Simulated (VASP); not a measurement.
Write the native input for VASP 6.6.1 that does the following.

| Item | Value |
| --- | --- |
| Task | single point |
| Functional | PBEsol |
| Potentials or basis | VASP PAW PBE potentials, release 64 (In_d, As) |
| Cutoff | 500 eV |
| k mesh | 10 × 10 × 10 |
| Occupations | gaussian, width 0.1 eV |
| Spin | no spin polarisation |
| Dipole correction | no |
| Further INCAR settings | ALGO = Normal; EDIFF = 1e-06; NBANDS = 16 |

The structure of InAs lies in POSCAR:

```
InAs
1.0
    0.0000000000      3.0437634602      3.0437634602
    3.0437634602      0.0000000000      3.0437634602
    3.0437634602      3.0437634602      0.0000000000
In As
1 1
Direct
    0.0000000000      0.0000000000      0.0000000000
    0.2500000000      0.2500000000      0.2500000000
```

The input as run:

INCAR

```
  PREC = Accurate
  ENCUT = 500
  EDIFF = 1E-6
  ISMEAR = 0
  SIGMA = 0.1
  LREAL = F
  LASPH = T
  NELM = 120
  ALGO = Normal
  ISIF = 2
  LWAVE = F
  LCHARG = F
  GGA = PS
  NBANDS = 16
  GGA_COMPAT = F
```

KPOINTS

```
regular mesh
0
Gamma
  10 10 10
```

Potentials or basis: VASP PAW PBE potentials, release 64 (In_d, As).

The run is started by

```console
$ cat potpaw_PBE.64/In_d/POTCAR potpaw_PBE.64/As/POTCAR > POTCAR
$ mpirun -np 1 vasp_std > vasp.out
```

Results of the run:

The pressure is 0.1 GPa and the band gap on the k mesh is zero (filled and empty bands touch).

Caveat: semilocal functionals underestimate gaps, and a narrow one can read as zero; the PAW data sets were made with another functional, which shifts forces and pressure a little; spin-orbit coupling is left out, which moves the levels of the heavy elements.

Run time: 45 s on 1 thread of Intel Xeon 8481C, with other jobs on the host, peak memory 0.19 GiB.
